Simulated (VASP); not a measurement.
Here is a VASP 6.6.1 calculation.

The input INCAR:

```
ALGO = Normal ; EDIFF = 1E-6
ENCUT = 600 ; GGA = PE
GGA_COMPAT = F ; ISIF = 2
ISMEAR = 0 ; LASPH = T
LCHARG = F ; LREAL = F
LWAVE = F ; NBANDS = 11
NELM = 120 ; PREC = Accurate
SIGMA = 0.1
```

Contents of KPOINTS:

```
k-points
0
Gamma
  6 6 6
```

The input POSCAR:

```
Mg2Si
1.0
    0.0000000000      3.2572171010      3.2572171010
    3.2572171010      0.0000000000      3.2572171010
    3.2572171010      3.2572171010      0.0000000000
Mg Si
2 1
Direct
    0.7500000000      0.7500000000      0.7500000000
    0.2500000000      0.2500000000      0.2500000000
    0.0000000000      0.0000000000      0.0000000000
```

Potentials or basis: VASP PAW PBE potentials, release 64 (Mg, Si).

Command:

```sh
$ cat potpaw_PBE.64/Mg/POTCAR potpaw_PBE.64/Si/POTCAR > POTCAR
$ mpirun -np 1 vasp_std > vasp.out
```

(1) What does it give for the pressure?

(2) Predict the band gap on the k mesh.

## Answers

(1) -3.4 GPa.

(2) 0.29 eV (least direct gap 1.43 eV).

Caveat: the cell differs from its parent crystal (Be replaced by Mg, lengths x 1.178, strained); the cell stands under tension; semilocal functionals underestimate gaps, and a narrow one can read as zero.

The PBE single point behind this (3 atoms in its input) took 18 s (wall time) on one MPI rank of Intel Xeon Platinum 8259CL (Skylake/Cascade Lake). The host was shared, so the time is rough.
